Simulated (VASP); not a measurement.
Wanted: the native input for a VASP 6.6.1 run.

| Item | Value |
| --- | --- |
| Task | relaxation of cell and atoms |
| Functional | PBE |
| Potentials or basis | VASP PAW PBE potentials, release 64 (Be, N) |
| Cutoff | 600 eV |
| k mesh | 6 × 6 × 6 |
| Occupations | gaussian, width 0.1 eV |
| Spin | no spin polarisation |
| Dipole correction | no |
| Further INCAR settings | ALGO = Normal; EDIFF = 1e-07; IBRION = 2; EDIFFG = -0.04; NSW = 90; ISIF = 3 |

The structure of Be2N lies in POSCAR:

```
Be2N
1.0
    2.8933948900      0.0000000000      0.0000000000
    0.0000000000      2.8933948900      0.0000000000
    0.0000000000      0.0000000000      3.6457996000
Be N
2 1
Direct
    0.0000000000      0.0000000000      0.2794651100
    0.0000000000      0.0000000000      0.7205348900
    0.0000000000      0.0000000000      0.0000000000
```

The cell was generated, and may not be a known phase.

The input as run:

INCAR

```
ALGO     = Normal         # electronic algorithm
EDIFF    = 1E-7           # SCF threshold, eV
EDIFFG   = -0.04          # ionic threshold
ENCUT    = 600            # plane-wave cutoff, eV
GGA      = PE             # functional
GGA_COMPAT= False        
IBRION   = 2              # ionic algorithm
ISIF     = 3              # what is computed and relaxed
ISMEAR   = 0              # smearing method
LASPH    = True           # aspherical terms in the spheres
LCHARG   = False          # write CHGCAR
LREAL    = False          # projectors in reciprocal space
LWAVE    = False          # write WAVECAR
NELM     = 120            # most SCF steps
NELMIN   = 4            
NSW      = 90             # ionic steps
PREC     = Accurate       # precision mode
SIGMA    = 0.1            # smearing width, eV
```

KPOINTS

```
k-points
0
Gamma
  6 6 6
```

Potentials or basis: VASP PAW PBE potentials, release 64 (Be, N).

Run with:

```bash
$ cat potpaw_PBE.64/Be/POTCAR potpaw_PBE.64/N/POTCAR > POTCAR
$ mpirun -np 1 vasp_std > vasp.out
```

Results of the run:

```yaml
Relaxed_volume: 10.78 Å³/atom
Relaxed_cell: a = 2.536 Å, b = 2.536 Å, c = 5.032 Å, α = 90.00°, β = 90.00°, γ = 90.00°
Space_group_after_relaxing_to_0.1_Å: P4/mmm (No. 123)
Energy_gained_by_relaxing: 5651.8 meV/atom
Ionic_steps: 27
Pressure_after_relaxing: 0.0 GPa
Largest_force_after_relaxing: 0.029 eV/Å
Band_gap_on_the_k_mesh: zero (an odd number of electrons rules out a gap without spin polarisation)
```

Caveat: the k points lie up to 0.41 Å⁻¹ apart in the final cell, too coarse for converged energies and pressures of a metal; a cell axis changed by over 15 % at a fixed basis, so the end point is rough.

Run time: 3.1 min on 1 thread of Intel Xeon 8481C, with other jobs on the host, peak memory 0.14 GiB.
